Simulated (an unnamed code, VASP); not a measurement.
# Two plane-wave programs on NiO

File POSCAR:

```
NiO
1.0
    0.0000000000      2.0577103256      2.0577103256
    2.0577103256      0.0000000000      2.0577103256
    2.0577103256      2.0577103256      0.0000000000
Ni O
1 1
Direct
    0.0000000000      0.0000000000      0.0000000000
    0.5000000000      0.5000000000      0.5000000000
```

File INCAR.step1:

```
SYSTEM = NiO
PREC = Accurate
ENCUT = 520
EDIFF = 1E-5
ISMEAR = -1
SIGMA = 0.05
LREAL = .False.
LASPH = .True.
NELM = 150
ALGO = Normal
ISIF = 2
LWAVE = .True.
LCHARG = .False.
ISPIN = 2
MAGMOM = 1 0
LORBIT = 11
LMAXMIX = 4
NBANDS = 19
GGA = PE
```

INCAR.step2

```
SYSTEM = NiO
PREC = Accurate
ENCUT = 520
EDIFF = 1E-6
ISMEAR = -1
SIGMA = 0.05
LREAL = .False.
LASPH = .True.
NELM = 150
ALGO = Normal
ISIF = 2
LWAVE = .False.
LCHARG = .False.
ISPIN = 2
MAGMOM = 1 0
LORBIT = 11
LMAXMIX = 4
METAGGA = R2SCAN
LHFCALC = .True.
AEXX = 0.25
LMIXTAU = .True.
PRECFOCK = Normal
NBANDS = 19
ISTART = 1
```

Contents of KPOINTS:

```
Automatic mesh
0
Gamma
  6 6 6
  0 0 0
```

Contents of input.yaml:

```yaml
crystal:
  lattice:
    - [0.0, 2.0577103256, 2.0577103256]
    - [2.0577103256, 0.0, 2.0577103256]
    - [2.0577103256, 2.0577103256, 0.0]
  atoms:
    - { symbol: Ni, position: [0.0, 0.0, 0.0], spin: 1.0 }
    - { symbol: O, position: [0.5, 0.5, 0.5] }
hamiltonian:
  xc: r2scan0
  pseudopotentials: { kind: paw }
magnetization:
  spin_polarized: true
kpoints:
  mp_grid: { grid: [6, 6, 6] }
scf:
  occupations: { method: fermi_dirac, width: 0.05 }
output:
  forces: true
  stress: true
  eigenvalues: true
```

Alike in both runs: task single point; functional r2SCAN0; k mesh 6 × 6 × 6; occupations fermi-dirac, width 0.05 eV; collinear spin.

```csv
,VASP,unnamed code
version,VASP 6.6.1,unnamed code
potentials or method,"VASP PAW PBE potentials, release 64 (Ni, O)",unnamed-code PAW
plane-wave cutoff (eV),520,500
valence electrons in the cell,16,24
```

The unnamed code gave:

```
gap on the k mesh at the Fermi level (eV)                     : 4.83
least direct gap on the mesh (eV)                             : 5.94
pressure (GPa)                                                : 10.2
net moment per atom (μB)                                      : 1.00
size of the moment on the site where the two differ most (μB) : 1.75
```

Q: What did VASP give for the same quantities?

A: gap on the k mesh at the Fermi level (eV): 4.77; least direct gap on the mesh (eV): 5.88; pressure (GPa): 10.6; net moment per atom (μB): 1.00; size of the moment on the site where the two differ most (μB): 1.77.

VASP's potentials were made for PBE, not for r2SCAN0. Site moments also hang on the region over which each program counts them. VASP's potentials hold 16 valence electrons a cell and the unnamed code's 24, so a difference there can come from the potentials and not from the codes.

The k mesh is coarse, so the values compare programs but aren't converged. Noted on the unnamed code's run: the magnetic or orbital state may not be the lowest.

Time and hardware:

|  | VASP | unnamed code |
| --- | --- | --- |
| wall time | not given | 26 s |
| run on | 1 core | 2 threads |
| processor | virtual AMD Turin | Arm Neoverse V2 |
| launch command | `mpirun -np 1 vasp_std > vasp.out` | `dft run input.yaml --threads 2 --pin off --max-ram 5632MiB --backend cpu --events-out ev --progress --plain --runs-dir out` |

Each run was timed once on a shared host, so it is rough. A time includes anything else that the run computed. The unnamed code was a development build. These times show the scale of the cost.
